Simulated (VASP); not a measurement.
# CdTe in VASP: a series of runs, part 2 of 2

VASP 6.6.1.

### 4 Single point, PBE+D3(BJ) (layers slid over each other)

INCAR

```
SYSTEM = CdTe
PREC = Accurate ; ENCUT = 400
EDIFF = 1E-6 ; ISMEAR = 0
SIGMA = 0.05 ; LREAL = .False.
LASPH = .True. ; NELM = 120
ALGO = Normal ; ISIF = 2
LWAVE = .False. ; LCHARG = .False.
LDIPOL = .True. ; IDIPOL = 3
DIPOL = 0.5 0.5 0.390 ; GGA = PE
IVDW = 12 ; NBANDS = 26
GGA_COMPAT = .False. ; NELMDL = -8
```

KPOINTS

```
Automatic mesh
0
Gamma
  6 6 1
  0 0 0
```

POSCAR

```
CdTe
1.0
    4.6795476115      0.0000000000      0.0000000000
   -2.3397738057      4.0526071098      0.0000000000
    0.0000000000      0.0000000000     18.5598975116
Cd Te
2 2
Direct
    0.3333333333      0.6666666667      0.2710116666
    0.0000000000      1.8888888889      0.5366353723
    0.6666666667      0.3333333333      0.2424582354
    0.3333333333      1.5555555556      0.5080819412
```

Potentials or basis: VASP PAW PBE potentials, release 64 (Cd, Te).

Launch:

```sh
cat potpaw_PBE.64/Cd/POTCAR potpaw_PBE.64/Te/POTCAR > POTCAR
mpirun -np 1 vasp_std > vasp.out
```

OUTCAR:

```text
SYSTEM = CdTe
   PREC = Accurate
   ENCUT = 400
   EDIFF = 1E-6
   ISMEAR = 0
   LREAL = .False.
   LASPH = .True.
   NELM = 120
   ISIF = 2
   GGA = PE
   IVDW = 12
   NELMDL = -8
 IVDW          = 12

 ion  position               nearest neighbor table
   1  0.333  0.667  0.271-   3 2.75   3 2.75   3 2.75
   2  0.000  0.889  0.537-   4 2.75   4 2.75   4 2.75
   3  0.667  0.333  0.242-   1 2.75   1 2.75   1 2.75
   4  0.333  0.556  0.508-   2 2.75   2 2.75   2 2.75

  LATTYP: Found a hexagonal cell.
 ALAT       =     4.6795476115
 C/A-ratio  =     3.9661734536

  Lattice vectors:

 A1 = (   4.6795476115,   0.0000000000,   0.0000000000)
 A2 = (  -2.3397738057,   4.0526071098,   0.0000000000)
 A3 = (   0.0000000000,   0.0000000000,  18.5598975116)

Analysis of symmetry for initial positions (statically):
=====================================================================
 Subroutine PRICEL returns:
 Original cell was already a primitive cell.

 Routine SETGRP: Setting up the symmetry group for a
 hexagonal supercell.

 Subroutine GETGRP returns: Found  1 space group operations
 (whereof  1 operations were pure point group operations)
 out of a pool of 24 trial point group operations.

The static configuration has the point symmetry C_1 .

Analysis of symmetry for dynamics (positions and initial velocities):
=====================================================================
 Subroutine PRICEL returns:
 Original cell was already a primitive cell.

 Routine SETGRP: Setting up the symmetry group for a
 hexagonal supercell.

 Subroutine GETGRP returns: Found  1 space group operations
 (whereof  1 operations were pure point group operations)
 out of a pool of 24 trial point group operations.

The dynamic configuration has the point symmetry C_1 .

 Subroutine INISYM returns: Found  1 space group operations
 (whereof  1 operations are pure point group operations),
[... 118 lines left out ...]
  Thomas-Fermi vector in A             =   1.865761
   LORBIT       =      0    0 simple, 1 ext, 2 COOP (PROOUT), +10 PAW based schemes
   GGA     = PE    functional components
   LHFCALC =     F    Hartree Fock is set to
   AEXX    =    0.0000 exact exchange contribution
   IVDW    =    12    specifies the selected vdW correction
   LEPSILON=     F    determine dielectric tensor
   LRPA    =     F    only Hartree local field effects (RPA)
 non-spin polarized calculation
 Gauss-broadening in eV      SIGMA  =   0.05
  energy-cutoff  :      400.00
  volume of cell :      351.98
 maximum number of plane-waves:      6421
 NGX is ok and might be reduce to    32
   NGX = 15   NGY = 15   NGZ = 61

 number of electron      35.9999998 magnetization

 dipolmoment           0.000000      0.000000     -0.175094 electrons x Angstroem

 Free energy of the ion-electron system (eV)
  ---------------------------------------------------
  ext. energy  EPLUGINS =         0.00000000
  ---------------------------------------------------
  free energy    TOTEN  =        -8.65241616 eV

  energy without entropy =       -8.65241616  energy(sigma->0) =       -8.65241616

 E-fermi :  -1.8929     XC(G=0):  -4.1499

 val. band max:       -2.0980093784   @ k =   0.0000   0.0000   0.0000
 cond. band min:      -1.6924080466   @ k =   0.0000   0.0000   0.0000
 fundamental gap:      0.4056013318
 Fermi energy:        -1.8929236940

 k-point     1 :       0.0000    0.0000    0.0000
  band No.  band energies     occupation
      1     -13.3759      2.00000
      2     -12.4630      2.00000
      3     -11.0216      2.00000
      4     -11.0215      2.00000
      5     -10.7585      2.00000
      6     -10.7581      2.00000
[... 569 lines left out ...]
     25       3.7981      0.00000
     26       4.1141      0.00000

------------------------ aborting loop because EDIFF is reached ----------------------------------------

 vacuum level on the upper side and lower side of the slab       (xc-potential included)        -1.003         0.594

 Edisp (eV)   -0.75734

 E8    (eV) :    -0.3468

  FORCE on cell =-STRESS in cart. coord.  units (eV):
  Direction    XX          YY          ZZ          XY          YZ          ZX
  --------------------------------------------------------------------------------------
  -------------------------------------------------------------------------------------
  Total      -0.18110    -0.21112    -0.98451    -0.00257     0.04710    -0.03738
  in kB      -0.82438    -0.96101    -4.48144    -0.01168     0.21441    -0.17014
  external pressure =       -2.09 kB  Pullay stress =        0.00 kB

 VOLUME and BASIS-vectors are now :
 -----------------------------------------------------------------------------
  energy-cutoff  :      400.00
  volume of cell :      351.98
      direct lattice vectors                 reciprocal lattice vectors
     4.679547612  0.000000000  0.000000000     0.213695870  0.123377368  0.000000000
    -2.339773806  4.052607110  0.000000000     0.000000000  0.246754737  0.000000000
     0.000000000  0.000000000 18.559897512     0.000000000  0.000000000  0.053879608

 POSITION                                       TOTAL-FORCE (eV/Angst)
 -----------------------------------------------------------------------------------
     -0.00000      2.70174      5.02995         0.003383     -0.006223      0.129741
     -2.07980      3.60232      9.95990         0.002644     -0.005674     -0.038032
      2.33977      1.35087      4.50000         0.004688     -0.004240      0.024921
      0.25997      2.25145      9.42995        -0.010716      0.016137     -0.116629
 -----------------------------------------------------------------------------------
    total drift:                                0.000334     -0.000569      0.000283

  FREE ENERGIE OF THE ION-ELECTRON SYSTEM (eV)
  ---------------------------------------------------
  free  energy   TOTEN  =        -9.4097525396 eV

  energy  without entropy=       -9.4097525394  energy(sigma->0) =       -9.40975254

 vacuum level on the upper side and lower side of the slab         1.809         3.462
```

Run time: 8.7 min. Hardware: 1 thread of AMD EPYC 7R13, shared host; peak memory 0.37 GiB.

What came out:

* Free energy: -9.4098 eV
* Largest force: 0.130 eV/Å
* Band gap on the k mesh: 0.41 eV
* Dispersion energy per atom: -0.189 eV

Forces in eV/Å, atoms in the order of the input:
```
Cd   0.003 -0.006  0.130
Cd   0.003 -0.006 -0.038
Te   0.005 -0.004  0.025
Te  -0.011  0.016 -0.117
```

Levels at points of the mesh, in eV from the valence-band top:
```csv
k point,band 14,band 15,band 16,band 17,band 18,band 19,band 20,band 21,band 22,band 23
"(0.00, 0.00, 0.00)",-1.30,-0.91,-0.91,0.00,0.00,0.41,1.29,3.18,4.47,4.48
"(0.50, 0.00, 0.00)",-3.69,-1.99,-1.30,-1.08,-0.35,1.65,2.58,2.66,3.64,5.38
"(0.00, 0.50, 0.00)",-3.69,-1.99,-1.31,-1.08,-0.33,1.66,2.55,2.66,3.64,5.38
"(0.50, 0.50, 0.00)",-3.69,-1.99,-1.29,-1.08,-0.36,1.63,2.54,2.73,3.63,5.38
```

Caveat: the cell differs from its parent crystal (layers slid over each other); semilocal functionals underestimate gaps, and a narrow one can read as zero; spin-orbit coupling is left out, which moves the levels of the heavy elements.

### 5 Single point, PBE+D3(BJ) (layers slid over each other)

INCAR

```
SYSTEM = CdTe
PREC = Accurate ; ENCUT = 400
EDIFF = 1E-6 ; ISMEAR = 0
SIGMA = 0.05 ; LREAL = .False.
LASPH = .True. ; NELM = 120
ALGO = Normal ; ISIF = 2
LWAVE = .False. ; LCHARG = .True.
LDIPOL = .True. ; IDIPOL = 3
DIPOL = 0.5 0.5 0.390 ; GGA = PE
IVDW = 12 ; LELF = .True.
LVHAR = .True. ; LVACPOTAV = .True.
NBANDS = 26 ; GGA_COMPAT = .False.
NELMDL = -8
```

KPOINTS is that of step 4.

POSCAR

```
CdTe
1.0
    4.6795476115      0.0000000000      0.0000000000
   -2.3397738057      4.0526071098      0.0000000000
    0.0000000000      0.0000000000     18.5598975116
Cd Te
2 2
Direct
    0.3333333333      0.6666666667      0.2710116666
    0.2222222222      1.6666666667      0.5366353723
    0.6666666667      0.3333333333      0.2424582354
    0.5555555556      1.3333333333      0.5080819412
```

Launch:

```sh
cat potpaw_PBE.64/Cd/POTCAR potpaw_PBE.64/Te/POTCAR > POTCAR
mpirun -np 1 vasp_std > vasp.out
```

Run time: 8.1 min. Hardware: 1 thread of AMD EPYC 7R13, shared host; peak memory 0.38 GiB.

The run converged. Its results:

```yaml
Free_energy: -9.3686 eV
Largest_force: 0.079 eV/Å
Band_gap_on_the_k_mesh: 0.57 eV
Dispersion_energy_per_atom: -0.190 eV
```

Forces in eV/Å, atoms in the order of the input:
```
Cd   0.003 -0.001  0.069
Cd   0.001 -0.001  0.002
Te   0.012  0.000  0.007
Te  -0.015  0.003 -0.077
```

Levels at points of the mesh, in eV from the valence-band top:
```
           k point  band 15  band 16  band 17  band 18  band 19  band 20  band 21  band 22
(0.00, 0.00, 0.00)    -0.71    -0.71     0.00     0.00     0.57     1.30     3.40     4.63
(0.50, 0.00, 0.00)    -1.80    -1.11    -1.08    -0.29     1.84     2.40     2.92     3.70
(0.00, 0.50, 0.00)    -1.80    -1.12    -1.07    -0.29     1.83     2.39     2.94     3.70
(0.50, 0.50, 0.00)    -1.80    -1.10    -1.08    -0.30     1.81     2.39     2.97     3.69
```

Caveat: the cell differs from its parent crystal (layers slid over each other); semilocal functionals underestimate gaps, and a narrow one can read as zero; spin-orbit coupling is left out, which moves the levels of the heavy elements.

### 6 Overview

```tsv
cell	gap on the mesh (eV)	largest force (eV/Å)
as given, atomic positions A	0.56	0.09
as given, atomic positions B	0.52	0.10
as given, atomic positions C	0.41	0.13
as given, atomic positions D	0.57	0.08
```

Alike in all rows: task single point; level PBE+D3(BJ); potentials or basis VASP PAW PBE potentials, release 64 (Cd, Te); no spin polarisation; k mesh 6 × 6 × 1; cutoff (eV) 400; smearing gaussian 0.05 eV.

Caveats: semilocal functionals underestimate gaps, and a narrow one can read as zero; spin-orbit coupling is left out, which moves the levels of the heavy elements.

Total energies depend on the potentials used, so only differences within one code and one set of settings carry meaning.
